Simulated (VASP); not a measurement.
# WS2 (P6_3/mmc) in VASP: further runs, part 3 of 3

VASP 6.6.1. The steps go on from the part before.

### 4 Relaxation of cell and atoms, PBE, target pressure 3 GPa, at which the enthalpy is minimised

This run uses another cell than the first one, of 21.20 Å³/atom.

INCAR

```
SYSTEM = WS2
ALGO     = Normal         ! electronic algorithm
EDIFF    = 1E-7           ! SCF threshold, eV
EDIFFG   = -0.008         ! ionic threshold
ENCUT    = 600            ! plane-wave cutoff, eV
GGA      = PE             ! functional
IBRION   = 2              ! ionic algorithm
ISIF     = 3              ! what is computed and relaxed
ISMEAR   = 0              ! smearing method
LASPH    = .True.         ! aspherical terms in the spheres
LCHARG   = .False.        ! write CHGCAR
LREAL    = .False.        ! projectors in reciprocal space
LWAVE    = .False.        ! write WAVECAR
NELM     = 100            ! most SCF steps
NSW      = 70             ! ionic steps
PREC     = Accurate       ! precision mode
PSTRESS  = 30.0         
SIGMA    = 0.02           ! smearing width, eV
```

KPOINTS

```
k-points
0
Gamma
  12 12 2
  0 0 0
```

POSCAR

```
WS2
1.0
    3.1578295882      0.0000000000      0.0000000000
   -1.5789147941      2.7347606442      0.0000000000
    0.0000000000      0.0000000000     14.7315835318
W S
2 4
Direct
    0.3333333333      0.6666666667      0.2500000000
    0.6666666667      0.3333333333      0.7500000000
    0.3333333333      0.6666666667      0.6443541382
    0.6666666667      0.3333333333      0.1443541382
    0.3333333333      0.6666666667      0.8556458618
    0.6666666667      0.3333333333      0.3556458618
```

Potentials or basis: VASP PAW PBE potentials, release 64 (W_sv, S).

Command:

```
$ cat potpaw_PBE.64/W_sv/POTCAR potpaw_PBE.64/S/POTCAR > POTCAR
$ mpirun -np 1 vasp_std > vasp.out
```

OUTCAR:

```text
SYSTEM = WS2
   EDIFF = 1E-7
   EDIFFG = -0.008
   ENCUT = 600
   GGA = PE
   IBRION = 2
   ISIF = 3
   ISMEAR = 0
   LASPH = .True.
   LREAL = .False.
   NELM = 100
   NSW = 70
   PREC = Accurate
   PSTRESS = 30.0

 ion  position               nearest neighbor table
   1  0.333  0.667  0.250-   4 2.40   6 2.40   4 2.40   6 2.40   4 2.40   6 2.40
   2  0.667  0.333  0.750-   3 2.40   5 2.40   3 2.40   5 2.40   3 2.40   5 2.40
   3  0.333  0.667  0.644-   2 2.40   2 2.40   2 2.40
   4  0.667  0.333  0.144-   1 2.40   1 2.40   1 2.40
   5  0.333  0.667  0.856-   2 2.40   2 2.40   2 2.40
   6  0.667  0.333  0.356-   1 2.40   1 2.40   1 2.40

  LATTYP: Found a hexagonal cell.
 ALAT       =     3.1578295882
 C/A-ratio  =     4.6650976946

  Lattice vectors:

 A1 = (   3.1578295882,   0.0000000000,   0.0000000000)
 A2 = (  -1.5789147941,   2.7347606442,   0.0000000000)
 A3 = (   0.0000000000,   0.0000000000,  14.7315835318)

Analysis of symmetry for initial positions (statically):
=====================================================================
 Subroutine PRICEL returns:
 Original cell was already a primitive cell.

 Routine SETGRP: Setting up the symmetry group for a
 hexagonal supercell.

 Subroutine GETGRP returns: Found 24 space group operations
 (whereof 12 operations were pure point group operations)
 out of a pool of 24 trial point group operations.

The static configuration has the point symmetry D_3d.
 The point group associated with its full space group is D_6h.

Analysis of symmetry for dynamics (positions and initial velocities):
=====================================================================
 Subroutine PRICEL returns:
 Original cell was already a primitive cell.

 Routine SETGRP: Setting up the symmetry group for a
 hexagonal supercell.

 Subroutine GETGRP returns: Found 24 space group operations
 (whereof 12 operations were pure point group operations)
 out of a pool of 24 trial point group operations.

[... 137 lines left out ...]
   IVDW    =     0    specifies the selected vdW correction
   LEPSILON=     F    determine dielectric tensor
   LRPA    =     F    only Hartree local field effects (RPA)
 conjugate gradient relaxation of ions
 non-spin polarized calculation
 Gauss-broadening in eV      SIGMA  =   0.02
  energy-cutoff  :      600.00
  volume of cell :      127.22
 maximum number of plane-waves:      4285
 NGX is ok and might be reduce to    28
   NGX = 13   NGY = 13   NGZ = 59

--------------------------------------- Ionic step        1  -------------------------------------------

 number of electron      51.9999999 magnetization

 Free energy of the ion-electron system (eV)
  ---------------------------------------------------
  ext. energy  EPLUGINS =         0.00000000
  ---------------------------------------------------
  free energy    TOTEN  =       -47.32180116 eV

  energy without entropy =      -47.32180116  energy(sigma->0) =      -47.32180116

------------------------ aborting loop because EDIFF is reached ----------------------------------------

  FORCE on cell =-STRESS in cart. coord.  units (eV):
  Direction    XX          YY          ZZ          XY          YZ          ZX
  --------------------------------------------------------------------------------------
  -------------------------------------------------------------------------------------
  Total        3.0483724      3.0483724      3.2227545      0.0000000     -0.0000000      0.0000000
  in kB       38.3902700     38.3902700     40.5863843      0.0000000     -0.0000000      0.0000000
  external PRESSURE =       9.1223081 kB  Pullay stress =      30.0000000 kB
[... 109 lines left out ...]
  energy  without entropy=      -47.3526479438  energy(sigma->0) =      -47.35264794

  enthalpy is  TOTEN    =       -44.9530890703 eV   P V=        2.3995588735

 E-fermi :   5.3947     XC(G=0):  -9.9319

 val. band max:        5.3104930313   @ k =   0.0000   0.0000   0.0000
 cond. band min:       6.9986658261   @ k =   0.1667   0.1667   0.0000
 fundamental gap:      1.6881727948
 Fermi energy:         5.3946698168

 k-point     1 :       0.0000    0.0000    0.0000
  band No.  band energies     occupation
      1     -68.7186      2.00000
      2     -68.7186      2.00000
      3     -32.9887      2.00000
      4     -32.9887      2.00000
      5     -32.7845      2.00000
      6     -32.7845      2.00000
[... 805 lines left out ...]
     30       7.9381      0.00000
     31       9.0082      0.00000

 [... further k-points ...]

[... ionic steps 4 to 24 ...]

--------------------------------------- Ionic step       25  -------------------------------------------

 number of electron      51.9999995 magnetization

------------------------ aborting loop because EDIFF is reached ----------------------------------------
[... 79 lines left out ...]
--------------------------------------- Ionic step       27  -------------------------------------------

 number of electron      51.9999995 magnetization

 Free energy of the ion-electron system (eV)
  ---------------------------------------------------
  ext. energy  EPLUGINS =         0.00000000
  ---------------------------------------------------
  free energy    TOTEN  =       -47.25391362 eV

  energy without entropy =      -47.25391362  energy(sigma->0) =      -47.25391362

 E-fermi :   7.4692     XC(G=0): -10.9057

 val. band max:        7.3413778287   @ k =   0.0000   0.0000   0.0000
 cond. band min:       8.3542727279   @ k =   0.1667   0.1667   0.0000
 fundamental gap:      1.0128948993
 Fermi energy:         7.4692305243

 k-point     1 :       0.0000    0.0000    0.0000
  band No.  band energies     occupation
      1     -67.2586      2.00000
      2     -67.2585      2.00000
      3     -31.5080      2.00000
      4     -31.5079      2.00000
      5     -31.3391      2.00000
      6     -31.3391      2.00000
[... 844 lines left out ...]
  energy  without entropy=      -47.2539136242  energy(sigma->0) =      -47.25391362

  enthalpy is  TOTEN    =       -45.2442918942 eV   P V=        2.0096217300

 reached required accuracy - stopping structural energy minimisation
```

OSZICAR:

```text
N       E                     dE             d eps       ncg     rms          rms(c)
DAV:   1     0.559457759691E+03    0.55946E+03   -0.30677E+04  2620   0.180E+03
[... 307 lines left out ...]
DAV:   1    -0.472540461362E+02    0.10163E-02   -0.44614E-03  2582   0.522E-01    0.110E-01
DAV:   2    -0.472539360772E+02    0.11006E-03   -0.62393E-04  2706   0.171E-01    0.513E-02
DAV:   3    -0.472539166911E+02    0.19386E-04   -0.50665E-05  2781   0.352E-02    0.163E-02
DAV:   4    -0.472539120692E+02    0.46219E-05   -0.14578E-05  2601   0.218E-02    0.140E-02
DAV:   5    -0.472539127936E+02   -0.72442E-06   -0.13823E-06  2893   0.823E-03    0.843E-03
DAV:   6    -0.472539135283E+02   -0.73471E-06   -0.11854E-06  2583   0.552E-03    0.110E-03
DAV:   7    -0.472539136242E+02   -0.95917E-07   -0.16586E-07  1460   0.291E-03
  27 F= -.45244292E+02 E0= -.45244292E+02  d E =-.217373E-04
```

Run time: 68 min. Hardware: 1 thread of Intel Xeon Platinum 8259CL at 2.50GHz (Skylake/Cascade Lake), shared host; peak memory 0.42 GiB.

Results:

| Property | Result |
| --- | --- |
| Free energy | -47.2539 eV |
| Relaxed volume | 17.89 Å³/atom |
| Relaxed cell | a = 3.163 Å, b = 3.163 Å, c = 12.386 Å, α = 90.00°, β = 90.00°, γ = 120.00° |
| Space group after relaxing (to 0.1 Å) | P6_3/mmc (No. 194) |
| Energy change on relaxing (the run minimises the enthalpy) | +11.3 meV/atom |
| Ionic steps | 27 |
| Pressure after relaxing | 3.0 GPa |
| Band gap on the k mesh | 1.01 eV (least direct gap 1.82 eV) |

Step by step:
```
step  energy change (eV)  largest force (eV/Å)  pressure (GPa)  volume (Å³)
   1              0.0000                0.5181            3.91       127.22
   2             -0.0300                0.3103           -0.74       129.46
   3             -0.0308                0.1592            1.89       128.15
   4             -0.0236                0.1284            2.20       126.57
   5              0.0155                0.0583            3.31       121.91
   6              0.1742                0.0073            6.48       112.87
   7              0.0896                0.0494            5.06       116.86
   8              0.0878                0.0331            4.95       116.59
   9              0.0831                0.0139            4.66       115.78
  10              0.0768                0.0993            4.11       114.16
  11              0.0771                0.2382            3.25       110.88
  12              0.1629                0.4419            2.80       104.21
  13              0.0975                0.2812            3.12       107.45
  14              0.1084                0.3132            3.03       106.66
  15              0.0889                0.1128            3.60       106.73
  16              0.0811                0.1027            4.22       106.80
  17              0.0624                0.0049            2.91       107.63
  18              0.0632                0.0102            2.98       107.58
  19              0.0629                0.0084            2.96       107.60
  20              0.0632                0.0096            2.96       107.59
  21              0.0638                0.0136            2.98       107.55
  22              0.0653                0.0214            3.01       107.47
  23              0.0654                0.0193            3.00       107.46
  24              0.0657                0.0132            2.98       107.44
  25              0.0665                0.0013            2.92       107.40
  26              0.0667                0.0034            2.91       107.39
  27              0.0679                0.0014            2.96       107.33
```

Final structure:
```cif
data_structure
_symmetry_space_group_name_H-M 'P 1'
_symmetry_Int_Tables_number 1
_cell_length_a 3.1632
_cell_length_b 3.1632
_cell_length_c 12.3856
_cell_angle_alpha 90.000
_cell_angle_beta 90.000
_cell_angle_gamma 120.000
_cell_volume 107.33
loop_
_atom_site_label
_atom_site_type_symbol
_atom_site_fract_x
_atom_site_fract_y
_atom_site_fract_z
_atom_site_occupancy
W1 W 0.33333 0.66667 0.25000 1
W2 W 0.66667 0.33333 0.75000 1
S1 S 0.33333 0.66667 0.62293 1
S2 S 0.66667 0.33333 0.12293 1
S3 S 0.33333 0.66667 0.87707 1
S4 S 0.66667 0.33333 0.37707 1
```

Caveat: the cell is relaxed towards a set pressure, so the run minimises the enthalpy, not the energy; the volume moved by over 15 % at a fixed basis, so the end points are rough; spin-orbit coupling is left out, which moves the levels of the heavy elements; this functional lacks dispersion, which binds layers or chains, so the pressure and a relaxed spacing across them are unreliable.

### 5 Relaxation of the atoms, PBE (strain along c alone, the other axes held: -2.0 %)

INCAR

```
  PREC = Accurate
  ENCUT = 520
  EDIFF = 1E-6
  ISMEAR = 0
  SIGMA = 0.02
  LREAL = False
  LASPH = True
  NELM = 60
  ALGO = Normal
  ISIF = 2
  LWAVE = False
  LCHARG = False
  GGA = PE
  IBRION = 2
  NSW = 60
  EDIFFG = -0.008
  KPAR = 4
```

KPOINTS

```
regular mesh
0
Gamma
  12 12 2
```

POSCAR

```
WS2
1.0
    3.1877751512      0.0000000000      0.0000000000
   -1.5938875756      2.7606942625      0.0000000000
    0.0000000000      0.0000000000     14.5738750999
W S
2 4
Direct
    0.3333333333      0.6666666667      0.2500000000
    0.6666666667      0.3333333333      0.7500000000
    0.3333333333      0.6666666667      0.6443542753
    0.6666666667      0.3333333333      0.1443542753
    0.3333333333      0.6666666667      0.8556457247
    0.6666666667      0.3333333333      0.3556457247
```

Potentials or basis: VASP PAW PBE potentials, release 64 (W_sv, S).

Command:

```
$ cat potpaw_PBE.64/W_sv/POTCAR potpaw_PBE.64/S/POTCAR > POTCAR
$ mpirun -np 4 vasp_std > vasp.out
```

OUTCAR:

```text
PREC = Accurate
   ENCUT = 520
   EDIFF = 1E-6
   ISMEAR = 0
   LREAL = False
   LASPH = True
   NELM = 60
   ISIF = 2
   GGA = PE
   IBRION = 2
   NSW = 60
   EDIFFG = -0.008

 ion  position               nearest neighbor table
   1  0.333  0.667  0.250-   4 2.40   6 2.40   4 2.40   6 2.40   4 2.40   6 2.40
   2  0.667  0.333  0.750-   3 2.40   5 2.40   3 2.40   5 2.40   3 2.40   5 2.40
   3  0.333  0.667  0.644-   2 2.40   2 2.40   2 2.40
   4  0.667  0.333  0.144-   1 2.40   1 2.40   1 2.40
   5  0.333  0.667  0.856-   2 2.40   2 2.40   2 2.40
   6  0.667  0.333  0.356-   1 2.40   1 2.40   1 2.40

  LATTYP: Found a hexagonal cell.
 ALAT       =     3.1877751512
 C/A-ratio  =     4.5718014630

[... 271 lines left out ...]

 number of electron      52.0000003 magnetization

 Free energy of the ion-electron system (eV)
  ---------------------------------------------------
  ext. energy  EPLUGINS =         0.00000000
  ---------------------------------------------------
  free energy    TOTEN  =       -47.36367496 eV

  energy without entropy =      -47.36367496  energy(sigma->0) =      -47.36367496

 E-fermi :   5.0800     XC(G=0):  -9.6395

 val. band max:        4.9205388935   @ k =   0.0000   0.0000   0.0000
 cond. band min:       6.5294672427   @ k =   0.3333   0.3333   0.5000
 fundamental gap:      1.6089283492
 Fermi energy:         5.0800162642

 k-point     1 :       0.0000    0.0000    0.0000
  band No.  band energies     occupation
      1     -69.3255      2.00000
      2     -69.3255      2.00000
      3     -33.5535      2.00000
      4     -33.5535      2.00000
      5     -33.4095      2.00000
      6     -33.4095      2.00000
[... 805 lines left out ...]
     30       7.2896      0.00000
     31       8.3743      0.00000

 [... further k-points ...]
[... 5 lines left out ...]
  --------------------------------------------------------------------------------------
  -------------------------------------------------------------------------------------
  Total       -0.0293082     -0.0293082     -0.0180876      0.0000000     -0.0000000      0.0000000
  in kB       -0.3661155     -0.3661155     -0.2259486      0.0000000     -0.0000000      0.0000000
  external PRESSURE =      -0.3193932 kB  Pullay stress =       0.0000000 kB
[... 21 lines left out ...]
  FREE ENERGIE OF THE ION-ELECTRON SYSTEM (eV)
  ---------------------------------------------------
  free  energy   TOTEN  =       -47.3636749636 eV

  energy  without entropy=      -47.3636749636  energy(sigma->0) =      -47.36367496

 reached required accuracy - stopping structural energy minimisation
```

CONTCAR:

```text
WS2
   1.00000000000000
     3.1877751511999999    0.0000000000000000    0.0000000000000000
    -1.5938875755999999    2.7606942624999999    0.0000000000000000
     0.0000000000000000    0.0000000000000000   14.5738750999000004
  W               S
     2     4
Direct
     0.3333333332999970    0.6666666667000030    0.2500000000000000
     0.6666666667000030    0.3333333332999970    0.7500000000000000
     0.3333333332999970    0.6666666667000030    0.6421911897006691
     0.6666666667000030    0.3333333332999970    0.1421911897006691
     0.3333333332999970    0.6666666667000030    0.8578088102993309
     0.6666666667000030    0.3333333332999970    0.3578088102993309

  0.00000000E+00  0.00000000E+00  0.00000000E+00
  0.00000000E+00  0.00000000E+00  0.00000000E+00
  0.00000000E+00  0.00000000E+00  0.00000000E+00
  0.00000000E+00  0.00000000E+00  0.00000000E+00
  0.00000000E+00  0.00000000E+00  0.00000000E+00
  0.00000000E+00  0.00000000E+00  0.00000000E+00
```

Run time: 62 s. Hardware: 4 MPI ranks of Intel Xeon Platinum 8259CL at 2.50GHz (Skylake/Cascade Lake), shared host; peak memory 0.32 GiB.

Results:

```
Free energy               : -47.3637 eV
Energy gained by relaxing : 6.6 meV/atom
Ionic steps               : 3
Pressure after relaxing   : 0.0 GPa
Band gap on the k mesh    : 1.61 eV (least direct gap 1.80 eV)
```

The path:
```tsv
step	energy change (eV)	largest force (eV/Å)	pressure (GPa)
1	0.0000	0.6396	2.81
2	-0.0397	0.0130	0.03
3	-0.0397	0.0004	-0.03
```

Final structure:
```xyz
6
Lattice="3.1878 0.0000 0.0000 -1.5939 2.7607 0.0000 0.0000 0.0000 14.5739" Properties=species:S:1:pos:R:3 pbc="T T T"
W     0.0000    1.8405    3.6435
W     1.5939    0.9202   10.9304
S     0.0000    1.8405    9.3592
S     1.5939    0.9202    2.0723
S     0.0000    1.8405   12.5016
S     1.5939    0.9202    5.2147
```

Caveat: the cell differs from its parent crystal (strain along c alone, the other axes held: -2.0 %); spin-orbit coupling is left out, which moves the levels of the heavy elements; this functional lacks dispersion, which binds layers or chains, so the pressure and a relaxed spacing across them are unreliable.

### 6 Summary

| task | cell | k mesh | cutoff (eV) | smearing | gap on the mesh (eV) | pressure (GPa) |
| --- | --- | --- | --- | --- | --- | --- |
| single point | a = 3.126, b = 3.126, c = 11.766 Å, angles 90.0, 90.0, 120.0°, 6 atoms, atomic positions A | 12 × 12 × 4 | 520 | gaussian 0.02 eV | 0.72 | 8.0 |
| relaxation of cell and atoms | relaxed to 60 GPa from a = 2.927, b = 2.927, c = 10.649 Å, angles 90.0, 90.0, 120.0°, 6 atoms, atomic positions B | 12 × 12 × 4 | 600 | gaussian 0.1 eV | none | 60.1 |
| relaxation of cell and atoms | relaxed to 3 GPa from a = 3.158, b = 3.158, c = 14.732 Å, angles 90.0, 90.0, 120.0°, 6 atoms, atomic positions C | 12 × 12 × 2 | 600 | gaussian 0.02 eV | 1.01 | 3.0 |
| relaxation of the atoms | atoms relaxed from a = 3.188, b = 3.188, c = 14.574 Å, angles 90.0, 90.0, 120.0°, 6 atoms, atomic positions C | 12 × 12 × 2 | 520 | gaussian 0.02 eV | 1.61 | 0.0 |

Alike in all rows: level PBE; potentials or basis VASP PAW PBE potentials, release 64 (W_sv, S); no spin polarisation.

Caveats: spin-orbit coupling is left out, which moves the levels of the heavy elements; the cell is relaxed towards a set pressure, so the run minimises the enthalpy, not the energy (at least some runs); this functional lacks dispersion, which binds layers or chains, so the pressure and a relaxed spacing across them are unreliable (at least some runs); the cell stands under pressure (at least some runs); the volume moved by over 15 % at a fixed basis, so the end points are rough (at least some runs).

Total energies depend on the potentials used, so only differences within one code and one set of settings carry meaning.

The gap in the log of VASP goes by the Fermi energy; the results here count the filled bands.